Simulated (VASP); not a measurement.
The system is AlCo.

```
Al Co
1.0
     5.12296    0.00000    0.00000
    -2.56148    4.43662    0.00000
     0.00000    0.00000    3.81859
Al Co
3 3
Direct
  0.50000 0.00000 0.00000
  0.50000 0.50000 0.00000
  0.00000 0.50000 0.00000
  0.00000 0.00000 0.00000
  0.33333 0.66667 0.50000
  0.66667 0.33333 0.50000
```

| Property | Result |
| --- | --- |
| Program | VASP 6.6.1 |
| Task | relaxation of cell and atoms |
| Functional | PBE |
| Potentials or basis | VASP PAW PBE potentials, release 64 (Al, Co) |
| Cutoff | 600 eV |
| k mesh | 12 × 12 × 10 |
| Occupations | gaussian, width 0.1 eV |
| Spin | no spin polarisation |

At the start: pressure 0.3 GPa; volume 14.47 Å³/atom.

Question: How do energy, volume and symmetry change on relaxing?

Answer: Over 9 steps the energy falls by 16.5 meV/atom and the volume is 14.47 Å³/atom (+0.1 %); space group P6/mmm (No. 191, to 0.1 Å) before and after.

Step by step:
```csv
step,energy change (eV),largest force (eV/Å),pressure (GPa),volume (Å³)
1,0.0000,0.0000,0.29,86.79
2,-0.0984,0.0000,-0.31,87.12
3,-0.0984,0.0000,-0.32,87.11
4,-0.0986,0.0000,-0.27,86.98
5,-0.0986,0.0000,-0.12,86.89
6,-0.0988,0.0000,-0.11,86.92
7,-0.0988,0.0000,-0.20,86.93
8,-0.0988,0.0000,0.18,86.73
9,-0.0988,0.0000,0.00,86.84
```

Final structure:
```
Al Co
1.0
     5.12975    0.00000    0.00000
    -2.56488    4.44249    0.00000
     0.00000    0.00000    3.81071
Al Co
3 3
Direct
  0.50000 0.00000 0.00000
  0.50000 0.50000 0.00000
  0.00000 0.50000 0.00000
  0.00000 0.00000 0.00000
  0.33333 0.66667 0.50000
  0.66667 0.33333 0.50000
```

Caveat: the run has no spin polarisation.

Time and hardware: the PBE cell relaxation behind this (6 atoms in its input) took 56 min of wall time on one MPI rank of virtual AMD Turin. The command was `mpirun -np 1 vasp_std > vasp.out`. The host was shared, so the time is rough.
